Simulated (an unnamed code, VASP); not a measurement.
# In2SnTe2 in VASP and in the unnamed code

```
CELL_PARAMETERS angstrom
4.51239 0.00000 0.00000
-2.25620 3.90785 0.00000
0.00000 0.00000 7.97942
ATOMIC_POSITIONS crystal
In 0.66667 0.33333 0.61678
In 0.33333 0.66667 0.38322
Sn 0.00000 0.00000 0.00000
Te 0.66667 0.33333 0.27852
Te 0.33333 0.66667 0.72148
```

Change from the starting cell: species swapped into the EuMn2P2 type (P-3m1, No. 164).

Alike in both runs: task single point; functional PBE; k mesh 6 × 6 × 2; occupations gaussian, width 0.1 eV; no spin polarisation.

|  | VASP | unnamed code |
| --- | --- | --- |
| version | VASP 6.6.1 | unnamed code |
| potentials or method | VASP PAW PBE potentials, release 64 (In_d, Sn_d, Te) | scalar-relativistic, plane waves, PAW |
| plane-wave cutoff (eV) | 520 | 420 |
| valence electrons in the cell | 52 | 72 |

```tsv
	VASP	unnamed code	unnamed code less VASP
gap on the k mesh at the Fermi level (eV)	none	none	-
pressure (GPa)	18.0	18.0	-0.02
traceless stress, the component that is largest in VASP (GPa)	1.06	1.01	-0.054
rms of the force components (eV/Å)	1.497	1.488	-0.0091
```

Atom by atom the forces differ by 0.009 eV/Å (rms over components). A gap of «none» marks a metal or a gap that the smearing closes. VASP's potentials hold 52 valence electrons a cell and the unnamed code's 72, so a difference there can come from the potentials and not from the codes.

The k mesh is coarse, so the values compare programs but aren't converged. Spin-orbit coupling is off throughout.

How long it took:

|  | VASP | unnamed code |
| --- | --- | --- |
| wall time | not given | 4.2 s |
| run on | 1 core | 1 thread |
| processor | Intel Xeon 8259CL | Intel Xeon 6975P-C (Granite Rapids) |
| launch command | `mpirun -np 1 vasp_std > vasp.out` | `dft run input.yaml --threads 1 --pin off --max-ram 2560MiB --backend cpu --events-out ev --progress --plain --runs-dir out` |

Each run was timed once on a host shared with other jobs, which can slow it. A time includes anything else that the run computed. The unnamed code was a development build.
